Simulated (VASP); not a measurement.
# Si3N4 (P-1) in VASP: notebook

Si3N4 is run at these levels: PBE; tasks: single point.

Everything below comes from runs of VASP 6.6.1. Logs are shortened: lines on timing, memory, paths and dates and some standing lists are left out, and cuts for length are marked.

## (1) The cell of the first run

The typed cell holds 14 atoms: a = 7.663 Å, b = 7.663 Å, c = 2.926 Å, α = 90.00°, β = 90.00°, γ = 120.00°.

## (2) Single point, PBE

The input, INCAR:

```
PREC = Accurate
ENCUT = 600
EDIFF = 1E-6
ISMEAR = -1
SIGMA = 0.01
LREAL = F
LASPH = T
NELM = 120
ALGO = Normal
ISIF = 2
LWAVE = F
LCHARG = F
GGA = PE
NBANDS = 45
GGA_COMPAT = F
```

The input, KPOINTS:

```
regular mesh
0
Gamma
  1 1 2
```

The input, POSCAR:

```
Si3N4
1.0
    7.6633883300      0.0000000000      0.0000000000
   -3.8316941700      6.6366889800      0.0000000000
    0.0000000000      0.0000000000      2.9261390000
Si N
6 8
Direct
    0.2322651924      0.8259743071      0.7494950529
    0.4058918597      0.2317093639      0.2527049335
    0.8253891814      0.5932133014      0.2522027725
    0.1746108186      0.4067866986      0.7477972275
    0.5941081403      0.7682906361      0.7472950665
    0.7677348076      0.1740256929      0.2505049471
    0.3339298991      0.6672247832      0.7428903924
    0.6660701009      0.3327752168      0.2571096076
    0.9695678050      0.6690727178      0.7523556955
    0.2994894217      0.9703009801      0.2502743564
    0.6703712601      0.7000646146      0.2476636507
    0.3296287399      0.2999353854      0.7523363493
    0.0304321950      0.3309272822      0.2476443045
    0.7005105783      0.0296990199      0.7497256436
```

Potentials or basis: VASP PAW PBE potentials, release 64 (Si, N).

Run with:

```sh
> cat potpaw_PBE.64/Si/POTCAR potpaw_PBE.64/N/POTCAR > POTCAR
> mpirun -np 1 vasp_std > vasp.out
```

OUTCAR:

```text
PREC = Accurate
   ENCUT = 600
   EDIFF = 1E-6
   ISMEAR = -1
   LREAL = F
   LASPH = T
   NELM = 120
   ISIF = 2
   GGA = PE

 ion  position               nearest neighbor table
   1  0.232  0.826  0.749-   7 1.74  10 1.75  10 1.75   9 1.75   4 3.02   5 3.02   2 3.07   3 3.08
                             2 3.08   3 3.08
   2  0.406  0.232  0.253-   8 1.74  10 1.74  12 1.75  12 1.75   3 3.02   6 3.02   1 3.07   4 3.07
                             1 3.08   4 3.08
   3  0.825  0.593  0.252-   8 1.74  11 1.75   9 1.75   9 1.75   6 3.02   2 3.02   5 3.07   1 3.08
                             5 3.08   1 3.08
   4  0.175  0.407  0.748-   7 1.74  12 1.75  13 1.75  13 1.75   1 3.02   5 3.02   2 3.07   6 3.08
                             2 3.08   6 3.08
   5  0.594  0.768  0.747-   7 1.74  14 1.74  11 1.75  11 1.75   4 3.02   1 3.02   6 3.07   3 3.07
                             6 3.08   3 3.08
   6  0.768  0.174  0.251-   8 1.74  14 1.75  14 1.75  13 1.75   3 3.02   2 3.02   5 3.07   4 3.08
                             5 3.08   4 3.08
   7  0.334  0.667  0.743-   5 1.74   1 1.74   4 1.74
   8  0.666  0.333  0.257-   2 1.74   6 1.74   3 1.74
   9  0.970  0.669  0.752-   3 1.75   3 1.75   1 1.75
  10  0.299  0.970  0.250-   2 1.74   1 1.75   1 1.75
  11  0.670  0.700  0.248-   3 1.75   5 1.75   5 1.75
  12  0.330  0.300  0.752-   4 1.75   2 1.75   2 1.75
  13  0.030  0.331  0.248-   4 1.75   4 1.75   6 1.75
  14  0.701  0.030  0.750-   5 1.74   6 1.75   6 1.75

  LATTYP: Found a hexagonal cell.
 ALAT       =     7.6633883300
 C/A-ratio  =     0.3818335799

  Lattice vectors:

 A1 = (   7.6633883300,   0.0000000000,   0.0000000000)
 A2 = (  -3.8316941700,   6.6366889800,   0.0000000000)
 A3 = (   0.0000000000,   0.0000000000,   2.9261390000)

Analysis of symmetry for initial positions (statically):
=====================================================================
 Subroutine PRICEL returns:
 Original cell was already a primitive cell.

 Routine SETGRP: Setting up the symmetry group for a
 hexagonal supercell.

 Subroutine GETGRP returns: Found  2 space group operations
 (whereof  2 operations were pure point group operations)
 out of a pool of 24 trial point group operations.

The static configuration has the point symmetry S_2 .

Analysis of symmetry for dynamics (positions and initial velocities):
=====================================================================
 Subroutine PRICEL returns:
 Original cell was already a primitive cell.

 Routine SETGRP: Setting up the symmetry group for a
 hexagonal supercell.

 Subroutine GETGRP returns: Found  2 space group operations
 (whereof  2 operations were pure point group operations)
 out of a pool of 24 trial point group operations.

The dynamic configuration has the point symmetry S_2 .

 Subroutine INISYM returns: Found  2 space group operations
 (whereof  2 operations are pure point group operations),
 and found     1 'primitive' translations

----------------------------------------------------------------------------------------

                                     Primitive cell

  volume of cell :     148.8220

  direct lattice vectors                    reciprocal lattice vectors
     7.663388330  0.000000000  0.000000000     0.130490582  0.075338772  0.000000000
    -3.831694170  6.636688980  0.000000000     0.000000000  0.150677545  0.000000000
     0.000000000  0.000000000  2.926139000     0.000000000  0.000000000  0.341747265

  length of vectors
     7.663388330  7.663388339  2.926139000     0.150677545  0.150677545  0.341747265

  position of ions in fractional coordinates (direct lattice)
     0.232265192  0.825974307  0.749495053
     0.405891860  0.231709364  0.252704933
     0.825389181  0.593213301  0.252202772
     0.174610819  0.406786699  0.747797228
     0.594108140  0.768290636  0.747295067
     0.767734808  0.174025693  0.250504947
     0.333929899  0.667224783  0.742890392
     0.666070101  0.332775217  0.257109608
     0.969567805  0.669072718  0.752355696
     0.299489422  0.970300980  0.250274356
     0.670371260  0.700064615  0.247663651
     0.329628740  0.299935385  0.752336349
     0.030432195  0.330927282  0.247644304
     0.700510578  0.029699020  0.749725644

  ion indices of the primitive-cell ions
   primitive index   ion index
                 1           1
                 2           2
                 3           3
                 4           4
                 5           5
                 6           6
                 7           7
                 8           8
                 9           9
                10          10
                11          11
                12          12
                13          13
                14          14

----------------------------------------------------------------------------------------

 KPOINTS: regular mesh

Automatic generation of k-mesh.
 Grid dimensions read from file:
 generate k-points for:    1    1    2

 Generating k-lattice:

  Cartesian coordinates                     Fractional coordinates (reciprocal lattice)
     0.130490582  0.075338772  0.000000000     1.000000000  0.000000000  0.000000000
     0.000000000  0.150677545  0.000000000     0.000000000  1.000000000  0.000000000
     0.000000000  0.000000000  0.170873632     0.000000000  0.000000000  0.500000000

  Length of vectors
     0.150677545  0.150677545  0.170873632

  Shift w.r.t. Gamma in fractional coordinates (k-lattice)
     0.000000000  0.000000000  0.000000000

 Subroutine IBZKPT returns following result:
 ===========================================

 Found      2 irreducible k-points:

 Following reciprocal coordinates:
            Coordinates               Weight
  0.000000  0.000000  0.000000      1.000000
  0.000000  0.000000  0.500000      1.000000
   k-points           NKPTS =      2   k-points in BZ     NKDIM =      2   number of bands    NBANDS=     45
   number of dos      NEDOS =    301   number of ions     NIONS =     14
   total plane-waves  NPLWV =  98304
   dimension x,y,z NGX =    64 NGY =   64 NGZ =   24
   dimension x,y,z NGXF=   128 NGYF=  128 NGZF=   48
   ions per type =               6   8
   NGX,Y,Z   is equivalent  to a cutoff of  13.88, 13.88, 13.64 a.u.
   NGXF,Y,Z  is equivalent  to a cutoff of  27.77, 27.77, 27.27 a.u.
 SYSTEM =  unknown system
   PREC   = accura    normal or accurate (medium, high low for compatibility)
   ISTART =      0    job   : 0-new  1-cont  2-samecut
   ICHARG =      2    charge: 1-file 2-atom 10-const
   ISPIN  =      1    spin polarized calculation?
   LNONCOLLINEAR =      F non collinear calculations
   LSORBIT =      F    spin-orbit coupling
   LASPH  =      T    aspherical Exc in radial PAW
   ENCUT  =  600.0 eV  44.10 Ry    6.64 a.u.  15.31 15.31  5.84*2*pi/ulx,y,z
   NELM   =    120;   NELMIN=  2; NELMDL= -5     # of ELM steps
   EDIFF  = 0.1E-05   stopping-criterion for ELM
   LREAL  =      F    real-space projection
   EDIFFG = 0.1E-04   stopping-criterion for IOM
   NSW    =      0    number of steps for IOM
   IBRION =     -1    ionic relax: 0-MD 1-quasi-New 2-CG
   NFREE  =      0    steps in history (QN), initial steepest desc. (CG)
   ISIF   =      2    stress and relaxation
   ISYM   =      2    0-nonsym 1-usesym 2-fastsym
   POTIM  = 0.5000    time-step for ionic-motion
   TEBEG  =    0.0;   TEEND  =   0.0 temperature during run
   PSTRESS=    0.0 pullay stress
   NELECT =      64.0000    total number of electrons
   NUPDOWN=      -1.0000    fix difference up-down
   EMIN   =  10.00;   EMAX   =-10.00  energy-range for DOS
   EFERMI =   0.00;   METHOD = LEGACY
   ISMEAR =    -1;   SIGMA  =   0.01  broadening in eV -4-tet -1-fermi 0-gaus
   EFERMI_NEDOS =   21; number of points for ismear=-14 and -15
   IALGO  =     38    algorithm
   IMIX   =      4    mixing-type and parameters
     AMIX     =   0.40;   BMIX     =  1.00
     AMIX_MAG =   1.60;   BMIX_MAG =  1.00
  volume/ion in A,a.u.               =      10.63        71.74
  Fermi-wavevector in a.u.,A,eV,Ry     =   1.235698  2.335131 20.775416  1.526950
  Thomas-Fermi vector in A             =   2.370337
   LORBIT       =      0    0 simple, 1 ext, 2 COOP (PROOUT), +10 PAW based schemes
   GGA     = PE    functional components
   LHFCALC =     F    Hartree Fock is set to
   AEXX    =    0.0000 exact exchange contribution
   IVDW    =     0    specifies the selected vdW correction
   LEPSILON=     F    determine dielectric tensor
   LRPA    =     F    only Hartree local field effects (RPA)
 non-spin polarized calculation
  energy-cutoff  :      600.00
  volume of cell :      148.82
 maximum number of plane-waves:      4980
 NGX is ok and might be reduce to    64

 number of electron      63.9999998 magnetization

 Free energy of the ion-electron system (eV)
  ---------------------------------------------------
  ext. energy  EPLUGINS =         0.00000000
  ---------------------------------------------------
  free energy    TOTEN  =      -112.31950316 eV

  energy without entropy =     -112.31950316  energy(sigma->0) =     -112.31950316

 E-fermi :   6.7058     XC(G=0): -10.6812

 val. band max:        6.4587908073   @ k =   0.0000   0.0000   0.0000
 cond. band min:      10.8203746611   @ k =   0.0000   0.0000   0.0000
 fundamental gap:      4.3615838538
 Fermi energy:         6.7057857194

 k-point     1 :       0.0000    0.0000    0.0000
  band No.  band energies     occupation
      1     -11.4532      2.00000
      2     -10.0395      2.00000
      3     -10.0078      2.00000
      4      -9.3843      2.00000
      5      -9.2758      2.00000
      6      -9.2464      2.00000
      7      -8.0270      2.00000
      8      -7.7401      2.00000
      9      -1.4462      2.00000
     10      -1.4122      2.00000
     11      -1.3434      2.00000
     12      -0.6832      2.00000
     13      -0.6742      2.00000
     14       0.8509      2.00000
     15       0.8592      2.00000
     16       1.7171      2.00000
     17       2.0974      2.00000
     18       2.5981      2.00000
     19       2.6092      2.00000
     20       2.7609      2.00000
     21       2.7879      2.00000
     22       3.3245      2.00000
     23       3.3509      2.00000
     24       3.3787      2.00000
     25       3.8727      2.00000
     26       5.1045      2.00000
     27       5.1144      2.00000
     28       5.3542      2.00000
     29       5.3579      2.00000
     30       6.1919      2.00000
     31       6.2427      2.00000
     32       6.4588      2.00000
     33      10.8204      0.00000
     34      11.1802      0.00000
     35      11.3470      0.00000
     36      11.3764      0.00000
     37      11.6478      0.00000
     38      11.6698      0.00000
     39      12.4051      0.00000
     40      13.8997      0.00000
     41      14.4069      0.00000
     42      14.4385      0.00000
     43      15.1467      0.00000
     44      15.9460      0.00000

 k-point     2 :       0.0000    0.0000    0.5000
  band No.  band energies     occupation
      1      -9.0832      2.00000
      2      -9.0640      2.00000
      3      -8.3099      2.00000
      4      -8.3096      2.00000
      5      -8.2823      2.00000
      6      -8.2736      2.00000
      7      -7.7750      2.00000
      8      -7.7346      2.00000
      9      -2.5827      2.00000
     10      -2.5774      2.00000
     11      -2.5682      2.00000
     12      -2.5662      2.00000
     13      -0.8052      2.00000
     14      -0.7791      2.00000
     15       0.0826      2.00000
     16       0.1233      2.00000
     17       1.3994      2.00000
     18       1.4060      2.00000
     19       1.4321      2.00000
     20       1.4438      2.00000
     21       2.1461      2.00000
     22       2.1689      2.00000
     23       2.1720      2.00000
     24       2.1749      2.00000
     25       3.4064      2.00000
     26       3.4534      2.00000
     27       5.0182      2.00000
     28       5.0247      2.00000
     29       5.0385      2.00000
     30       5.0473      2.00000
     31       5.3031      2.00000
     32       5.3122      2.00000
     33      11.2007      0.00000
     34      11.2109      0.00000
     35      11.2193      0.00000
     36      11.2615      0.00000
     37      13.7470      0.00000
     38      13.7936      0.00000
     39      13.8986      0.00000
     40      13.9022      0.00000
     41      13.9048      0.00000
     42      13.9167      0.00000
     43      14.6943      0.00000
     44      14.7258      0.00000
 [bands above 44 left out]

------------------------ aborting loop because EDIFF is reached ----------------------------------------

  FORCE on cell =-STRESS in cart. coord.  units (eV):
  Direction    XX          YY          ZZ          XY          YZ          ZX
  --------------------------------------------------------------------------------------
  -------------------------------------------------------------------------------------
  Total       -4.5447715     -4.1305129      8.3080191     -0.1464645     -0.1042326     -0.1067194
  in kB      -48.9277659    -44.4679715     89.4418590     -1.5767967     -1.1221399     -1.1489120
  external PRESSURE =      -1.3179595 kB  Pullay stress =       0.0000000 kB

 VOLUME and BASIS-vectors are now :
 -----------------------------------------------------------------------------
  energy-cutoff  :      600.00
  volume of cell :      148.82
      direct lattice vectors                 reciprocal lattice vectors
     7.663388330  0.000000000  0.000000000     0.130490582  0.075338772  0.000000000
    -3.831694170  6.636688980  0.000000000     0.000000000  0.150677545  0.000000000
     0.000000000  0.000000000  2.926139000     0.000000000  0.000000000  0.341747265

 POSITION                                       TOTAL-FORCE (eV/Angst)
 -----------------------------------------------------------------------------------
     -1.38494      5.48173      2.19313        -0.168828      0.190604      0.039231
      2.22267      1.53778      0.73945        -0.334963      0.171720     -0.025002
      4.05227      3.93697      0.73798         0.250812      0.207293     -0.009947
     -0.22057      2.69972      2.18816        -0.250812     -0.207293      0.009947
      1.60903      5.09891      2.18669         0.334963     -0.171720      0.025002
      5.21664      1.15495      0.73301         0.168828     -0.190604     -0.039231
      0.00243      4.42816      2.17380        -0.031784     -0.003202      0.102303
      3.82926      2.20853      0.75234         0.031784      0.003202     -0.102303
      4.86649      4.44043      2.20150        -0.375131     -0.104449     -0.046995
     -1.42279      6.43959      0.73234        -0.033805     -0.577767     -0.037929
      2.45488      4.64611      0.72470        -0.430261      0.314216      0.030722
      1.37681      1.99058      2.20144         0.430261     -0.314216     -0.030722
     -1.03480      2.19626      0.72464         0.375131      0.104449      0.046995
      5.25449      0.19710      2.19380         0.033805      0.577767      0.037929
 -----------------------------------------------------------------------------------
    total drift:                                0.000000     -0.000000      0.000000

  FREE ENERGIE OF THE ION-ELECTRON SYSTEM (eV)
  ---------------------------------------------------
  free  energy   TOTEN  =      -112.3195031619 eV

  energy  without entropy=     -112.3195031619  energy(sigma->0) =     -112.31950316
```

Run time: 31 s. Hardware: 1 thread of Intel Xeon 8481C, shared host; peak memory 0.29 GiB.

What came out:

```
Free energy            : -112.3195 eV
Pressure               : -0.1 GPa
Largest force          : 0.580 eV/Å
Band gap on the k mesh : 4.36 eV
```

Forces in eV/Å, atoms in the order of the input:
```
Si  -0.169  0.191  0.039
Si  -0.335  0.172 -0.025
Si   0.251  0.207 -0.010
Si  -0.251 -0.207  0.010
Si   0.335 -0.172  0.025
Si   0.169 -0.191 -0.039
N   -0.032 -0.003  0.102
N    0.032  0.003 -0.102
N   -0.375 -0.104 -0.047
N   -0.034 -0.578 -0.038
N   -0.430  0.314  0.031
N    0.430 -0.314 -0.031
N    0.375  0.104  0.047
N    0.034  0.578  0.038
```

Levels at points of the mesh, in eV from the valence-band top:
| k point | band 30 | band 31 | band 32 | band 33 | band 34 | band 35 |
| --- | --- | --- | --- | --- | --- | --- |
| (0.00, 0.00, 0.00) | -0.27 | -0.22 | 0.00 | 4.36 | 4.72 | 4.89 |
| (0.00, 0.00, 0.50) | -1.41 | -1.16 | -1.15 | 4.74 | 4.75 | 4.76 |

Caveat: the k points lie up to 1.07 Å⁻¹ apart. A k mesh can miss the band edges.

## (3) Single point, PBE

The input, INCAR:

```
SYSTEM = Si3N4
PREC     = Accurate       ! precision mode
ENCUT    = 600            ! plane-wave cutoff, eV
EDIFF    = 1E-6           ! SCF threshold, eV
ISMEAR   = -1             ! smearing method
SIGMA    = 0.01           ! smearing width, eV
LREAL    = .False.        ! projectors in reciprocal space
LASPH    = .True.         ! aspherical terms in the spheres
NELM     = 120            ! most SCF steps
ALGO     = Normal         ! electronic algorithm
ISIF     = 2              ! what is computed and relaxed
LWAVE    = .False.        ! write WAVECAR
LCHARG   = .False.        ! write CHGCAR
GGA      = PE             ! functional
NBANDS   = 45             ! bands
GGA_COMPAT= .False.
```

The input, KPOINTS:

```
Automatic mesh
0
Gamma
  2 2 4
  0.5 0.5 0.5
```

POSCAR is that of step 2.

Potentials or basis: VASP PAW PBE potentials, release 64 (Si, N).

Run with:

```sh
> cat potpaw_PBE.64/Si/POTCAR potpaw_PBE.64/N/POTCAR > POTCAR
> mpirun -np 1 vasp_std > vasp.out
```

Wall time 2.9 min (1 thread of Intel Xeon 8481C, shared host); peak memory 0.36 GiB.

Results (log left out):

| Quantity | Value |
| --- | --- |
| Free energy | -114.6073 eV |
| Pressure | -0.4 GPa |
| Largest force | 0.170 eV/Å |
| Band gap on the k mesh | 4.93 eV (least direct gap 5.30 eV) |

Forces in eV/Å, atoms in the order of the input:
```
Si  -0.122 -0.112  0.041
Si  -0.050  0.060 -0.026
Si   0.006  0.016 -0.010
Si  -0.006 -0.016  0.010
Si   0.050 -0.060  0.026
Si   0.122  0.112 -0.041
N   -0.031 -0.001  0.091
N    0.031  0.001 -0.091
N    0.082  0.095 -0.045
N    0.019 -0.097 -0.036
N   -0.037  0.021  0.029
N    0.037 -0.021 -0.029
N   -0.082 -0.095  0.045
N   -0.019  0.097  0.036
```

Stress tensor (GPa, compression positive):
```
-0.45 -0.18 -0.11
-0.18 -0.01 -0.11
-0.11 -0.11 -0.87
```

Levels at points of the mesh, in eV from the valence-band top:
```
           k point  band 30  band 31  band 32  band 33  band 34  band 35
(0.25, 0.25, 0.12)    -0.80    -0.48    -0.27     5.47     5.74     5.83
```

Caveat: a shifted mesh leaves out Γ, where band edges can lie. A k mesh can miss the band edges.
